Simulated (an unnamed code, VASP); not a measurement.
## LiBH3 in VASP and in the unnamed code

```xyz
10
Lattice="-2.1902 3.0930 2.1742 2.1902 -3.0930 2.1742 2.1902 3.0930 -2.1742" Properties=species:S:1:pos:R:3 pbc="T T T"
Li    2.1902    1.5465   -0.0002
Li    0.0000    1.5465    2.1744
B     0.0000    0.0000    0.0000
B     0.0000    3.0930    0.0000
H     2.1902   -1.5465    2.1601
H     1.0951    3.0831    1.0871
H     1.0951    3.1029   -1.0871
H     0.0000    4.6395    0.0141
H     1.0951    0.0099    1.0871
H    -1.0951    3.0831    1.0871
```

Alike in both runs: functional PBE; k mesh 6 × 6 × 6; occupations gaussian, width 0.1 eV; no spin polarisation.

The unnamed code relaxed the structure, and its values are those at the end. VASP's run is a single point on that final structure, the one shown.

|  | VASP | unnamed code |
| --- | --- | --- |
| version | VASP 6.6.1 | unnamed code |
| potentials or method | VASP PAW PBE potentials, release 64 (Li_sv, B, H) | scalar-relativistic, plane waves, PAW |
| plane-wave cutoff (eV) | 520 | 420 |
| valence electrons in the cell | 18 | 18 |

|  | VASP | unnamed code | unnamed code less VASP |
| --- | --- | --- | --- |
| gap on the k mesh at the Fermi level (eV) | none | none | - |
| rms of the force components (eV/Å) | 0.005 | 0.004 | -0.0001 |

A gap of «none» marks a metal or a gap that the smearing closes.

Noted on VASP's run: the cutoff is under 1.25 times that of the potentials, so the pressure is a little rough.

How long it took:

- unnamed code: 23 s of wall time on 1 thread of an Intel Xeon at 2.7 GHz, started by `dft run input.yaml --threads 1 --pin off --max-ram 2560MiB --backend cpu --events-out ev --progress --plain --runs-dir out`.

Each run was timed once on a host shared with other jobs, which can slow it. The unnamed code's time covers its whole relaxation, of 5 steps. The unnamed code was a development build.
